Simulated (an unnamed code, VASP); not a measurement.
**Two plane-wave programs on TiTe2**

Contents of INCAR:

```
SYSTEM = TiTe2
PREC     = Accurate       ! precision mode
ENCUT    = 600            ! plane-wave cutoff, eV
EDIFF    = 1E-7           ! SCF threshold, eV
ISMEAR   = -1             ! smearing method
SIGMA    = 0.05           ! smearing width, eV
LREAL    = .FALSE.        ! projectors in reciprocal space
LASPH    = .TRUE.         ! aspherical terms in the spheres
NELM     = 80             ! most SCF steps
ALGO     = Normal         ! electronic algorithm
ISIF     = 3              ! what is computed and relaxed
LWAVE    = .FALSE.        ! write WAVECAR
LCHARG   = .FALSE.        ! write CHGCAR
GGA      = RP             ! functional
IBRION   = 2              ! ionic algorithm
NSW      = 60             ! ionic steps
EDIFFG   = -0.01          ! ionic threshold
```

Contents of KPOINTS:

```
regular mesh
0
G
  8 8 4
  0 0 0
```

The input POSCAR:

```
TiTe2
1.0
    3.7770000000      0.0000000000      0.0000000000
   -1.8885000000      3.2709779501      0.0000000000
    0.0000000000      0.0000000000      6.4980000000
Te Ti
2 1
Direct
    0.3333333333      0.6666666667      0.7372000000
    0.6666666667      0.3333333333      0.2628000000
    0.0000000000      0.0000000000      0.0000000000
```

File input.yaml:

```yaml
crystal:
  lattice:
    - [3.777, 0.0, 0.0]
    - [-1.8885, 3.2709779501, 0.0]
    - [0.0, 0.0, 6.498]
  atoms:
    - { symbol: Te, position: [0.3333333333, 0.6666666667, 0.7372] }
    - { symbol: Te, position: [0.6666666667, 0.3333333333, 0.2628] }
    - { symbol: Ti, position: [0.0, 0.0, 0.0] }
hamiltonian:
  xc: rpbe
  pseudopotentials: { kind: paw }
kpoints:
  mp_grid: { grid: [8, 8, 4] }
scf:
  occupations: { method: fermi_dirac, width: 0.05 }
output:
  forces: true
  stress: true
  write_density: true
  write_potential: true
  elf: true
  volumetric_format: npy
relax:
  f_tol: 0.01
  max_steps: 40
  cell: { stress_tol: 0.05 }
```

Alike in both runs: task relaxation of cell and atoms; functional RPBE; k mesh 8 × 8 × 4; occupations fermi-dirac, width 0.05 eV; no spin polarisation.

```csv
,VASP,unnamed code
version,VASP 6.6.1,unnamed code
potentials or method,"VASP PAW PBE potentials, release 64 (Te, Ti_sv)",unnamed-code PAW
plane-wave cutoff (eV),600,420
valence electrons in the cell,24,44
```

|  | VASP | unnamed code | unnamed code less VASP |
| --- | --- | --- | --- |
| gap on the k mesh at the Fermi level, each at its own relaxed structure (eV) | none | none | - |
| relaxed volume (Å³/atom) | 36.23 | 38.17 | +1.942 |
| relaxed length of the cell vector where the two differ most in proportion (Å) | 8.633 | 9.100 | +0.4673 |

VASP's potentials were made for PBE, not for RPBE. A gap of «none» marks a metal or a gap that the smearing closes. One of these differences is far larger than is usual between the two programs; its cause wasn't traced. VASP's potentials hold 24 valence electrons a cell and the unnamed code's 44, so a difference there can come from the potentials and not from the codes.

Spin-orbit coupling is off throughout. Noted on VASP's run: the volume moved by over 15 %. Noted on the unnamed code's run: the volume moved by over 15 %; the plane-wave basis is chosen anew once the cell has moved, so the energies of steps on either side of that aren't comparable.

Time and hardware:

- unnamed code: 27 s of wall time on 2 threads of an AMD EPYC 9R14 (Zen 4), started by `dft run input.yaml --threads 2 --pin off --max-ram 5632MiB --backend cpu --events-out ev --progress --plain --runs-dir out`.

Each time is that of a single run on a shared host, so it is rough. The unnamed code's time covers its whole relaxation, of 20 steps. The unnamed code was a development build.
